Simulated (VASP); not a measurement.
A run of VASP 6.6.1:

INCAR

```
ALGO = Normal
EDIFF = 1E-6
ENCUT = 600
GGA = PE
GGA_COMPAT = F
ISIF = 2
ISMEAR = 0
LASPH = T
LCHARG = T
LELF = T
LREAL = F
LVHAR = T
LWAVE = F
NBANDS = 30
NELM = 120
PREC = Accurate
SIGMA = 0.2
```

The input KPOINTS:

```
k-points
0
Gamma
  5 5 5
```

The input POSCAR:

```
ZnSn2N
1.0
    1.7177862481      0.9917643528      8.1183968308
   -1.7177862481      0.9917643528      8.1183968308
    0.0000000000     -1.9835287055      8.1183968308
Zn Sn N
1 2 1
Direct
    0.5186575491      0.5186575491      0.5186575491
    0.0979633322      0.0979633322      0.0979633322
    0.6306233122      0.6306233122      0.6306233122
    1.0027558165      1.0027558165      1.0027558165
```

Potentials or basis: VASP PAW PBE potentials, release 64 (Zn, Sn_d, N).

Run with:

```sh
$ cat potpaw_PBE.64/Zn/POTCAR potpaw_PBE.64/Sn_d/POTCAR potpaw_PBE.64/N/POTCAR > POTCAR
$ mpirun -np 1 vasp_std > vasp.out
```

Hardware: 1 thread of Intel Xeon 8481C (shared host).

Task: Estimate the wall time of this run.

Result: Run time: 9.4 min on 1 thread of Intel Xeon 8481C, on a shared host, peak memory 0.69 GiB. Counts: scf iterations 14, k points 19.
